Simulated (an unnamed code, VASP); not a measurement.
**One calculation of La, two programs**

File INCAR:

```
ALGO = Normal
EDIFF = 1E-8
ENCUT = 520
ISIF = 2
ISMEAR = -1
LASPH = T
LCHARG = F
LEFG = T
LREAL = F
LWAVE = F
NBANDS = 18
NELM = 80
PREC = Accurate
SIGMA = 0.05
```

Contents of KPOINTS:

```
k-points
0
Gamma
  11 11 6
```

The input POSCAR:

```
La
1.0
    3.7500020507     -0.0375000205     -0.0375000205
   -1.9074769957      3.2663470504     -0.0137259602
   -0.0607000000     -0.0607000000      6.0700000000
La
2
Direct
    0.3333333333      0.6666666667      0.2500000000
    0.6666666667      0.3333333333      0.7500000000
```

Input for the unnamed code:

```yaml
crystal:
  lattice:
    - [3.7500020507, -0.0375000205, -0.0375000205]
    - [-1.9074769957, 3.2663470504, -0.0137259602]
    - [-0.0607, -0.0607, 6.07]
  atoms:
    - { symbol: La, position: [0.3333333333, 0.6666666667, 0.25] }
    - { symbol: La, position: [0.6666666667, 0.3333333333, 0.75] }
kpoints:
  mp_grid: { grid: [11, 11, 6] }
scf:
  occupations: { method: fermi_dirac, width: 0.05 }
hamiltonian:
  xc: lda
  pseudopotentials: { kind: all_electron, datasets: crystal }
output:
  forces: true
  stress: true
  eigenvalues: true
  efg: { contact_densities: true }
```

Change from the starting cell: equal xy, yz and zx shear strains of -2 %, crystal datasets.

Alike in both runs: task electric field gradients; functional LDA; k mesh 11 × 11 × 6; occupations fermi-dirac, width 0.05 eV; no spin polarisation.

|  | VASP | unnamed code |
| --- | --- | --- |
| version | VASP 6.6.1 | unnamed code |
| potentials or method | VASP PAW LDA potentials, release 64 (La), cutoff 520 eV | all-electron PAW with datasets made for the crystal, scalar-relativistic |

The unnamed code gave:

| Quantity | Value |
| --- | --- |
| pressure (GPa) | -3.0 |
| traceless stress, the component that is largest in VASP (GPa) | 0.29 |
| rms of the force components (eV/Å) | 0.004 |
| size of Vzz on the site where it differs most (V/Å²) | 16.8 |

Task: Which values does VASP return?

Result: Pressure (GPa): -3.1; traceless stress, the component that is largest in VASP (GPa): 0.29; rms of the force components (eV/Å): 0.003; size of Vzz on the site where it differs most (V/Å²): 17.6.

LDA's correlation is that of Perdew and Zunger in VASP and of Perdew and Wang (1992) in the unnamed code. Atom by atom the forces differ by 0.000 eV/Å (rms over components). The unnamed code ran all-electron here, and VASP with PAW potentials.

Spin-orbit coupling is off throughout.

Cost of the runs:

- unnamed code: 72 s of wall time on 1 thread of an Intel Xeon Platinum 8488C (Sapphire Rapids), started by `dft run input.yaml --threads 1 --pin off --max-ram 3072MiB --backend cpu --events-out ev --progress --plain --runs-dir out`.

Each run was timed once on a shared host, so it is rough. A time includes anything else that the run computed. The unnamed code was a development build. These times show the scale of the cost.
